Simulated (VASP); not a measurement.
Be2N: single point with PBE

Crystal: Be2N.

```
CELL_PARAMETERS angstrom
0.00000 2.20655 2.20655
2.20655 0.00000 2.20655
2.20655 2.20655 0.00000
ATOMIC_POSITIONS crystal
Be 0.75000 0.75000 0.75000
Be 0.25000 0.25000 0.25000
N 0.50000 0.50000 0.50000
```

The cell was generated, and may not be a known phase.

* Program: VASP 6.6.1
* Task: single point
* Functional: PBE
* Potentials or basis: VASP PAW PBE potentials, release 64 (Be, N)
* Cutoff: 600 eV
* k mesh: 18 × 18 × 18
* Occupations: gaussian, width 0.1 eV
* Spin: no spin polarisation

| Item | Value |
| --- | --- |
| Pressure | 0.0 GPa |
| Band gap on the k mesh | zero (an odd number of electrons rules out a gap without spin polarisation) |

Levels at points of the mesh, in eV from the Fermi level:
| k point | band 1 | band 2 | band 3 | band 4 | band 5 | band 6 | band 7 | band 8 | band 9 | band 10 |
| --- | --- | --- | --- | --- | --- | --- | --- | --- | --- | --- |
| (0.00, 0.00, 0.00) | -20.52 | -5.60 | -5.60 | -5.60 | -1.74 | 1.01 | 1.01 | 1.01 | 9.66 | 9.66 |
| (0.50, 0.00, 0.00) | -18.83 | -12.10 | -6.77 | -6.77 | 0.56 | 1.91 | 1.91 | 3.93 | 9.25 | 9.25 |
| (0.50, 0.50, 0.00) | -18.37 | -10.58 | -8.82 | -8.82 | -3.26 | 2.36 | 6.76 | 6.76 | 7.59 | 12.41 |

Run time: 60 s on 1 thread of AMD EPYC (Zen 3) (shared host), peak memory 0.16 GiB.
